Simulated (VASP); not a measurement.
Write the native input for VASP 6.6.1 that does the following.

| Quantity | Value |
| --- | --- |
| Task | relaxation of cell and atoms |
| Functional | PBE |
| Potentials or basis | VASP PAW PBE potentials, release 64 (W_sv, Au) |
| Cutoff | 500 eV |
| k mesh | 10 × 10 × 10 |
| Occupations | gaussian, width 0.1 eV |
| Spin | no spin polarisation |
| Dipole correction | no |
| Further INCAR settings | ALGO = Normal; EDIFF = 1e-07; IBRION = 2; EDIFFG = -0.01; NSW = 100; ISIF = 3 |

The structure of W3Au lies in POSCAR:

```
W3Au
1.0
    4.8943420036      0.0000000000      0.0000000000
    0.0000000000      4.8943420036      0.0000000000
    0.0000000000      0.0000000000      4.8943420036
W Au
3 1
Direct
    0.5000000000      0.0000000000      0.0000000000
    0.0000000000      0.5000000000      0.0000000000
    0.0000000000      0.0000000000      0.5000000000
    0.0000000000      0.0000000000      0.0000000000
```

These files were run (other wordings do the same):

INCAR

```
PREC     = Accurate       # precision mode
ENCUT    = 500            # plane-wave cutoff, eV
EDIFF    = 1E-7           # SCF threshold, eV
ISMEAR   = 0              # smearing method
SIGMA    = 0.1            # smearing width, eV
LREAL    = False          # projectors in reciprocal space
LASPH    = True           # aspherical terms in the spheres
NELM     = 120            # most SCF steps
ALGO     = Normal         # electronic algorithm
ISIF     = 3              # what is computed and relaxed
LWAVE    = False          # write WAVECAR
LCHARG   = False          # write CHGCAR
GGA      = PE             # functional
IBRION   = 2              # ionic algorithm
NSW      = 100            # ionic steps
EDIFFG   = -0.01          # ionic threshold
GGA_COMPAT= False        
NELMIN   = 4
```

KPOINTS

```
regular mesh
0
Gamma
  10 10 10
```

Potentials or basis: VASP PAW PBE potentials, release 64 (W_sv, Au).

Launch:

```console
$ cat potpaw_PBE.64/W_sv/POTCAR potpaw_PBE.64/Au/POTCAR > POTCAR
$ mpirun -np 1 vasp_std > vasp.out
```

It gave:

* Relaxed volume: 29.39 Å³/atom
* Relaxed cell: a = 4.899 Å, b = 4.899 Å, c = 4.899 Å, α = 90.00°, β = 90.00°, γ = 90.00°
* Space group after relaxing (to 0.1 Å): Pm-3m (No. 221)
* Energy gained by relaxing: 0.1 meV/atom
* Ionic steps: 3
* Pressure after relaxing: 0.0 GPa
* Band gap on the k mesh: zero (an odd number of electrons rules out a gap without spin polarisation)

Caveat: spin-orbit coupling is left out, which moves the levels of the heavy elements.

Wall time 11 min on 1 thread of Oxide Virtual Turin-like Processor (shared host), peak memory 0.3 GiB.
